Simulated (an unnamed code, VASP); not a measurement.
# ZnO: VASP beside the unnamed code

INCAR

```
SYSTEM = ZnO
  PREC = Accurate
  ENCUT = 520
  EDIFF = 1E-6
  ISMEAR = 0
  SIGMA = 0.02
  LREAL = .False.
  LASPH = .True.
  NELM = 100
  ALGO = Normal
  ISIF = 2
  LWAVE = .False.
  LCHARG = .False.
  GGA = PE
  NBANDS = 46
```

KPOINTS

```
regular mesh
0
Gamma
  4 4 6
  0 0 0
```

The input POSCAR:

```
ZnO
1.0
    5.5539546584     -0.0503760360      0.0235822991
   -0.0503760360      5.5467280848      0.0265082227
    0.0139281413      0.0156562458      3.2233220933
Zn O
4 4
Direct
    0.1733351307      0.1899589949      0.5041649851
    0.8086977962      0.8148778227      0.5152137959
    0.7029577823      0.3202943207     -0.0051786393
    0.3209361304      0.6690044796      0.0256401343
    0.8133852284      0.1758602060      0.4796137894
    0.2091628896      0.8178268878      0.4975737415
    0.6754096999      0.6901926661     -0.0273025093
    0.3115893208      0.2971266851     -0.0065755443
```

Input for the unnamed code:

```yaml
crystal:
  lattice:
    - [5.5539546584, -0.050376036, 0.0235822991]
    - [-0.050376036, 5.5467280848, 0.0265082227]
    - [0.0139281413, 0.0156562458, 3.2233220933]
  atoms:
    - { symbol: Zn, position: [0.1733351307, 0.1899589949, 0.5041649851] }
    - { symbol: Zn, position: [0.8086977962, 0.8148778227, 0.5152137959] }
    - { symbol: Zn, position: [0.7029577823, 0.3202943207, -0.0051786393] }
    - { symbol: Zn, position: [0.3209361304, 0.6690044796, 0.0256401343] }
    - { symbol: O, position: [0.8133852284, 0.175860206, 0.4796137894] }
    - { symbol: O, position: [0.2091628896, 0.8178268878, 0.4975737415] }
    - { symbol: O, position: [0.6754096999, 0.6901926661, -0.0273025093] }
    - { symbol: O, position: [0.3115893208, 0.2971266851, -0.0065755443] }
basis:
  ecutwfc: 420
kpoints:
  mp_grid: { grid: [4, 4, 6] }
hamiltonian:
  xc: pbe
scf:
  occupations: { method: gaussian, width: 0.02 }
output:
  forces: true
  stress: true
  eigenvalues: true
```

Change from the starting cell: kmesh displaced: [4, 4, 6] Gamma-centred.

Alike in both runs: task single point; functional PBE; k mesh 4 × 4 × 6; occupations gaussian, width 0.02 eV; no spin polarisation.

```csv
,VASP,unnamed code
version,VASP 6.6.1,unnamed code
potentials or method,"VASP PAW PBE potentials, release 64 (Zn, O), cutoff 520 eV","scalar-relativistic, plane waves, PAW"
valence electrons in the cell,72,72
```

|  | VASP | unnamed code | unnamed code less VASP |
| --- | --- | --- | --- |
| gap on the k mesh at the Fermi level (eV) | 0.70 | 0.71 | +0.011 |
| least direct gap on the mesh (eV) | 0.70 | 0.71 | +0.011 |
| pressure (GPa) | 8.1 | 7.1 | -1.07 |
| traceless stress, the component that is largest in VASP (GPa) | 8.26 | 7.72 | -0.542 |
| rms of the force components (eV/Å) | 1.018 | 0.979 | -0.0391 |

Atom by atom the forces differ by 0.042 eV/Å (rms over components).

How long it took:

|  | VASP | unnamed code |
| --- | --- | --- |
| wall time | not given | 12 s |
| run on | 1 core | 2 threads |
| processor | AMD EPYC 7R43 (Zen 3) | Intel Xeon at 2.7 GHz |
| launch command | `mpirun -np 1 vasp_std > vasp.out` | `dft run input.yaml --threads 2 --pin off --max-ram 5120MiB --backend cpu --events-out ev --progress --plain --runs-dir out` |

Each run was timed once on a shared host, so it is rough. A run may also have computed things that aren't shown. The unnamed code was a development build.
